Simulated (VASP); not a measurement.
# PdClF (P4/nmm) in VASP: single point with r2SCAN

Aim: the single point of PdClF with r2SCAN.

Program: VASP 6.6.1. These are calculated values, not measurements. Logs are shortened: lines on timing, memory, paths and dates and some standing lists are left out, and cuts for length are marked.

## Step 1: The cell of the first run

The structure is tetragonal, space group P4/nmm (No. 129). Conventional cell: a = 3.689 Å, b = 3.689 Å, c = 6.458 Å, α = 90.00°, β = 90.00°, γ = 90.00°. Within 3.0 Å of Pd (site symmetry 4mm) lie 4 F at 2.24 Å and 5 Cl at 2.81 to 2.89 Å. Cl (site symmetry 4mm) has 6 Pd at 2.81 to 3.57 Å and 4 F at 2.95 Å and 8 Cl at 3.20 to 3.69 Å within 3.7 Å. F (site symmetry -4m2) has 4 Pd at 2.24 Å and 4 F at 2.61 Å and 4 Cl at 2.95 Å within 3.0 Å.

## Step 2: Single point, r2SCAN

File POSCAR:

```
PdClF
1.0
    3.6885790000      0.0000000000      0.0000000000
    0.0000000000      3.6885790000      0.0000000000
    0.0000000000      0.0000000000      6.4583290000
Pd Cl F
2 2 2
Direct
    0.2500000000      0.2500000000      0.1962000000
    0.7500000000      0.7500000000      0.8038000000
    0.2500000000      0.2500000000      0.6432000000
    0.7500000000      0.7500000000      0.3568000000
    0.7500000000      0.2500000000      0.0000000000
    0.2500000000      0.7500000000      0.0000000000
```

File INCAR.step1:

```
SYSTEM = PdClF
PREC     = Accurate       ! precision mode
ENCUT    = 660            ! plane-wave cutoff, eV
ISMEAR   = 1              ! smearing method
SIGMA    = 0.2291         ! smearing width, eV
LREAL    = .False.        ! projectors in reciprocal space
LASPH    = .True.         ! aspherical terms in the spheres
NELM     = 120            ! most SCF steps
NBANDS   = 33             ! bands
GGA      = PE             ! functional
ALGO     = Normal         ! electronic algorithm
EDIFF    = 1E-5           ! SCF threshold, eV
LWAVE    = .True.         ! write WAVECAR
LCHARG   = .False.        ! write CHGCAR
GGA_COMPAT= .False.
```

File INCAR.step2:

```
SYSTEM = PdClF
PREC     = Accurate       ! precision mode
ENCUT    = 660            ! plane-wave cutoff, eV
EDIFF    = 1E-6           ! SCF threshold, eV
ISMEAR   = 1              ! smearing method
SIGMA    = 0.2291         ! smearing width, eV
LREAL    = .False.        ! projectors in reciprocal space
LASPH    = .True.         ! aspherical terms in the spheres
NELM     = 120            ! most SCF steps
ALGO     = Normal         ! electronic algorithm
ISIF     = 2              ! what is computed and relaxed
LWAVE    = .False.        ! write WAVECAR
LCHARG   = .False.        ! write CHGCAR
METAGGA  = R2SCAN         ! meta-GGA
LMIXTAU  = .True.       
NBANDS   = 33             ! bands
ISTART   = 1            
GGA_COMPAT= .False.
```

File KPOINTS:

```
regular mesh
0
Gamma
  5 5 3
  0 0 0
```

Potentials or basis: VASP PAW PBE potentials, release 64 (Pd, Cl, F).

Command:

```console
> cat potpaw_PBE.64/Pd/POTCAR potpaw_PBE.64/Cl/POTCAR potpaw_PBE.64/F/POTCAR > POTCAR
> cp INCAR.step1 INCAR
> mpirun -np 1 vasp_std > vasp.out
> cp INCAR.step2 INCAR
> mpirun -np 1 vasp_std > vasp.out
```

OUTCAR:

```text
SYSTEM = PdClF
   PREC = Accurate
   ENCUT = 660
   EDIFF = 1E-6
   ISMEAR = 1
   LREAL = .False.
   LASPH = .True.
   NELM = 120
   ISIF = 2
   METAGGA = R2SCAN
   ISTART = 1

 ion  position               nearest neighbor table
   1  0.250  0.250  0.196-   5 2.24   6 2.24   6 2.24   5 2.24   4 2.81   4 2.81   4 2.81   4 2.81
                             3 2.89
   2  0.750  0.750  0.804-   5 2.24   6 2.24   5 2.24   6 2.24   3 2.81   3 2.81   3 2.81   3 2.81
                             4 2.89
   3  0.250  0.250  0.643-   2 2.81   2 2.81   2 2.81   2 2.81   1 2.89
   4  0.750  0.750  0.357-   1 2.81   1 2.81   1 2.81   1 2.81   2 2.89
   5  0.750  0.250  0.000-   1 2.24   2 2.24   2 2.24   1 2.24
   6  0.250  0.750  0.000-   1 2.24   2 2.24   1 2.24   2 2.24

  LATTYP: Found a simple tetragonal cell.
 ALAT       =     3.6885790000
 C/A-ratio  =     1.7508989234

  Lattice vectors:

 A1 = (   3.6885790000,   0.0000000000,   0.0000000000)
 A2 = (   0.0000000000,   3.6885790000,   0.0000000000)
 A3 = (   0.0000000000,   0.0000000000,   6.4583290000)

Analysis of symmetry for initial positions (statically):
=====================================================================
 Subroutine PRICEL returns:
 Original cell was already a primitive cell.

 Routine SETGRP: Setting up the symmetry group for a
 simple tetragonal supercell.

 Subroutine GETGRP returns: Found 16 space group operations
 (whereof  4 operations were pure point group operations)
 out of a pool of 16 trial point group operations.

The static configuration has the point symmetry C_2h.
 The point group associated with its full space group is D_4h.

Analysis of symmetry for dynamics (positions and initial velocities):
=====================================================================
 Subroutine PRICEL returns:
 Original cell was already a primitive cell.

 Routine SETGRP: Setting up the symmetry group for a
 simple tetragonal supercell.

 Subroutine GETGRP returns: Found 16 space group operations
 (whereof  4 operations were pure point group operations)
 out of a pool of 16 trial point group operations.

The dynamic configuration has the point symmetry C_2h.
 The point group associated with its full space group is D_4h.

 Subroutine INISYM returns: Found 16 space group operations
 (whereof  4 operations are pure point group operations),
 and found     1 'primitive' translations

[... 88 lines left out ...]
   NELM   =    120;   NELMIN=  2; NELMDL=  0     # of ELM steps
   EDIFF  = 0.1E-05   stopping-criterion for ELM
   LREAL  =      F    real-space projection
   EDIFFG = 0.1E-04   stopping-criterion for IOM
   NSW    =      0    number of steps for IOM
   IBRION =     -1    ionic relax: 0-MD 1-quasi-New 2-CG
   NFREE  =      0    steps in history (QN), initial steepest desc. (CG)
   ISIF   =      2    stress and relaxation
   ISYM   =      2    0-nonsym 1-usesym 2-fastsym
   POTIM  = 0.5000    time-step for ionic-motion
   TEBEG  =    0.0;   TEEND  =   0.0 temperature during run
   PSTRESS=    0.0 pullay stress
   NELECT =      48.0000    total number of electrons
   NUPDOWN=      -1.0000    fix difference up-down
   EMIN   =  10.00;   EMAX   =-10.00  energy-range for DOS
   EFERMI =   0.00;   METHOD = LEGACY
   ISMEAR =     1;   SIGMA  =   0.23  broadening in eV -4-tet -1-fermi 0-gaus
   EFERMI_NEDOS =   21; number of points for ismear=-14 and -15
   IALGO  =     38    algorithm
   IMIX   =      4    mixing-type and parameters
     AMIX     =   0.40;   BMIX     =  1.00
     AMIX_MAG =   1.60;   BMIX_MAG =  1.00
  volume/ion in A,a.u.               =      14.64        98.83
  Fermi-wavevector in a.u.,A,eV,Ry     =   1.338266  2.528956 24.367436  1.790956
  Thomas-Fermi vector in A             =   2.466750
   LORBIT       =      0    0 simple, 1 ext, 2 COOP (PROOUT), +10 PAW based schemes
   METAGGA = R2SCAN    functional components
   LHFCALC =     F    Hartree Fock is set to
   AEXX    =    0.0000 exact exchange contribution
   IVDW    =     0    specifies the selected vdW correction
   LEPSILON=     F    determine dielectric tensor
   LRPA    =     F    only Hartree local field effects (RPA)
 non-spin polarized calculation
 Methfessel and Paxton  Order N= 1 SIGMA  =   0.23
  energy-cutoff  :      660.00
  volume of cell :       87.87
 maximum number of plane-waves:      3396
 NGX is ok and might be reduce to    32

 number of electron      48.0000006 magnetization

 Free energy of the ion-electron system (eV)
  ---------------------------------------------------
  ext. energy  EPLUGINS =         0.00000000
  ---------------------------------------------------
  free energy    TOTEN  =       -66.31983080 eV

  energy without entropy =      -66.24396791  energy(sigma->0) =      -66.29454317

 E-fermi :   4.5660     XC(G=0): -11.6869

 val. band max:        4.5591056657   @ k =   0.4000   0.0000   0.0000
 cond. band min:       4.5812051330   @ k =   0.2000   0.2000   0.0000
 fundamental gap:      0.0220994673
 Fermi energy:         4.5659960047

 k-point     1 :       0.0000    0.0000    0.0000
  band No.  band energies     occupation
      1     -20.2167      2.00000
      2     -19.4532      2.00000
      3     -11.3857      2.00000
      4     -10.4251      2.00000
      5      -1.8193      2.00000
      6      -1.8193      2.00000
[... 421 lines left out ...]
     32      15.6747      0.00000
     33      16.7635      0.00000

------------------------ aborting loop because EDIFF is reached ----------------------------------------

  FORCE on cell =-STRESS in cart. coord.  units (eV):
  Direction    XX          YY          ZZ          XY          YZ          ZX
  --------------------------------------------------------------------------------------
  -------------------------------------------------------------------------------------
  Total        1.1467315      1.1467315      4.8817553      0.0000000      0.0000000      0.0000000
  in kB       20.9090352     20.9090352     89.0119353      0.0000000      0.0000000      0.0000000
  external PRESSURE =      43.6100019 kB  Pullay stress =       0.0000000 kB

 VOLUME and BASIS-vectors are now :
 -----------------------------------------------------------------------------
  energy-cutoff  :      660.00
  volume of cell :       87.87
      direct lattice vectors                 reciprocal lattice vectors
     3.688579000  0.000000000  0.000000000     0.271107112  0.000000000  0.000000000
     0.000000000  3.688579000  0.000000000     0.000000000  0.271107112  0.000000000
     0.000000000  0.000000000  6.458329000     0.000000000  0.000000000  0.154838814

 POSITION                                       TOTAL-FORCE (eV/Angst)
 -----------------------------------------------------------------------------------
      0.92214      0.92214      1.26712         0.000000      0.000000      1.334844
      2.76643      2.76643      5.19120         0.000000     -0.000000     -1.334844
      0.92214      0.92214      4.15400         0.000000     -0.000000      0.425077
      2.76643      2.76643      2.30433         0.000000     -0.000000     -0.425077
      2.76643      0.92214      0.00000        -0.000000     -0.000000      0.000000
      0.92214      2.76643      0.00000         0.000000      0.000000      0.000000
 -----------------------------------------------------------------------------------
    total drift:                               -0.000000     -0.000000      0.000000

  FREE ENERGIE OF THE ION-ELECTRON SYSTEM (eV)
  ---------------------------------------------------
  free  energy   TOTEN  =       -66.3198308028 eV

  energy  without entropy=      -66.2439679082  energy(sigma->0) =      -66.29454317
```

Run time: 2.9 min. Hardware: 1 thread of Intel Xeon 8481C, shared host; peak memory 0.26 GiB.

Results:

```yaml
Free_energy: -66.3198 eV
Pressure: 4.4 GPa
Largest_force: 1.335 eV/Å
Band_gap_on_the_k_mesh: zero (bands 24 and 25 overlap by 0.12 eV)
```

Forces on the atoms (eV/Å):
```
Pd   0.000  0.000  1.335
Pd   0.000  0.000 -1.335
Cl   0.000  0.000  0.425
Cl   0.000  0.000 -0.425
F    0.000  0.000  0.000
F    0.000  0.000  0.000
```

Caveat: the stress differs along the axes, from 2 to 9 GPa; the PAW data sets were made with another functional, which shifts forces and pressure a little.

The gap in the log of VASP goes by the Fermi energy; the results here count the filled bands.